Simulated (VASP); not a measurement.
Wanted: the native input for a VASP 6.6.1 run.

| Item | Value |
| --- | --- |
| Task | G0W0 quasiparticle levels |
| Functional | LDA |
| Potentials or basis | VASP PAW LDA potentials, release 64 (Ga_d_GW, N_GW) |
| Cutoff | 500 eV |
| k mesh | 3 × 3 × 2 |
| Occupations | gaussian, width 0.01 eV |
| Spin | no spin polarisation |
| Dipole correction | no |
| GW scheme | G0W0 |
| GW iterations | 1 |
| Cutoff of the response function | 100 |
| Frequency points | 48 |
| Empty bands | 30 |
| Further INCAR settings | ALGO = EVGW0; EDIFF = 1e-08; NBANDS = 48 |

The system is GaN.

```
Ga N
1.0
     3.30003    0.00000    0.00000
    -1.65002    2.85791    0.00000
     0.00000    0.00000    4.75588
Ga N
2 2
Direct
  0.33333 0.66667 0.25000
  0.66667 0.33333 0.75000
  0.66667 0.33333 0.25000
  0.33333 0.66667 0.75000
```

These files were run (other wordings do the same):

POSCAR

```
GaN
1.0
    3.3000347200      0.0000000000      0.0000000000
   -1.6500173600      2.8579139009      0.0000000000
    0.0000000000      0.0000000000      4.7558750487
Ga N
2 2
Direct
    0.3333333333      0.6666666667      0.2500000000
    0.6666666667      0.3333333333      0.7500000000
    0.6666666667      0.3333333333      0.2500000000
    0.3333333333      0.6666666667      0.7500000000
```

INCAR.step1

```
PREC = Accurate
ENCUT = 500
EDIFF = 1E-8
ISMEAR = 0
SIGMA = 0.01
LREAL = F
LASPH = T
NELM = 60
ALGO = Normal
LWAVE = T
LCHARG = F
GGA = CA
```

INCAR.step2

```
PREC = Accurate
ENCUT = 500
EDIFF = 1E-8
ISMEAR = 0
SIGMA = 0.01
LREAL = F
LASPH = T
NELM = 1
ALGO = Exact
LWAVE = T
LCHARG = F
GGA = CA
NBANDS = 48
LOPTICS = T
ISTART = 1
```

INCAR.step3

```
PREC = Accurate
ENCUT = 500
EDIFF = 1E-8
ISMEAR = 0
SIGMA = 0.01
LREAL = F
LASPH = T
ALGO = EVGW0
LWAVE = F
LCHARG = F
GGA = CA
NELMGW = 1
NBANDS = 48
ENCUTGW = 100.0
NOMEGA = 48
PRECFOCK = Fast
ISTART = 1
NBANDSGW = 26
```

KPOINTS

```
Automatic mesh
0
Gamma
  3 3 2
```

Potentials or basis: VASP PAW LDA potentials, release 64 (Ga_d_GW, N_GW).

The run is started by

```console
$ cat potpaw_LDA.64/Ga_d_GW/POTCAR potpaw_LDA.64/N_GW/POTCAR > POTCAR
$ cp INCAR.step1 INCAR
$ mpirun -np 1 vasp_std > vasp.out
$ cp INCAR.step2 INCAR
$ mpirun -np 1 vasp_std > vasp.out
$ cp INCAR.step3 INCAR
$ mpirun -np 1 vasp_std > vasp.out
```

It gave:

```json
{
 "Band gap on the k mesh, mean-field level": "1.44 eV, direct",
 "Quasiparticle gap": "2.23 eV",
 "Least direct quasiparticle gap": "2.23 eV"
}
```

Caveat: the k points lie up to 0.73 Å⁻¹ apart; bands, screening cutoff and mesh are small and nothing is extrapolated, so the quasiparticle values aren't converged.

It took 38 s on 1 thread of Intel(R) Xeon(R) Platinum 8559C (Emerald Rapids) (shared host), peak memory 0.39 GiB.
